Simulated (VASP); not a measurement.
Input of a VASP 6.6.1 run:

File INCAR:

```
PREC = Accurate ; ENCUT = 520
EDIFF = 1E-6 ; ISMEAR = 0
SIGMA = 0.05 ; LREAL = F
LASPH = T ; NELM = 100
ALGO = Normal ; ISIF = 2
LWAVE = F ; LCHARG = F
GGA = PE ; IVDW = 12
NBANDS = 35
```

Contents of KPOINTS:

```
regular mesh
0
Gamma
  12 12 4
```

Contents of POSCAR:

```
MoS2
1.0
    3.3068000000      0.0000000000      0.0000000000
   -1.6534000000      2.8637728052      0.0000000000
    0.0000000000      0.0000000000     11.8781000000
Mo S
2 4
Direct
    0.6666666667      0.3333333333      0.2501439769
    0.3333333333      0.6666666667      0.7498560231
    0.3333333333      0.6666666667      0.3795985159
    0.6666666667      0.3333333333      0.8793132861
    0.3333333333      0.6666666667      0.1206867139
    0.6666666667      0.3333333333      0.6204014841
```

Potentials or basis: VASP PAW PBE potentials, release 64 (Mo_sv, S).

Run with:

```console
$ cat potpaw_PBE.64/Mo_sv/POTCAR potpaw_PBE.64/S/POTCAR > POTCAR
$ mpirun -np 1 vasp_std > vasp.out
```

**Question.** Estimate the band gap on the k mesh.

**Answer.** 0.33 eV (least direct gap 1.26 eV).

**Question.** Predict the pressure.

**Answer.** -9.7 GPa.

**Question.** What does it give for the largest force?

**Answer.** 0.410 eV/Å.

Stress tensor (GPa, compression positive):
```
-12.95   0.00   0.00
  0.00 -12.95   0.00
  0.00   0.00  -3.14
```

Caveat: the stress differs along the axes, from -13 to -3 GPa. A k mesh can miss the band edges.

The PBE+D3(BJ) single point behind this (6 atoms in its input) needed 5 min on one MPI rank of Intel Xeon 8481C. The host was shared, so the time is rough.
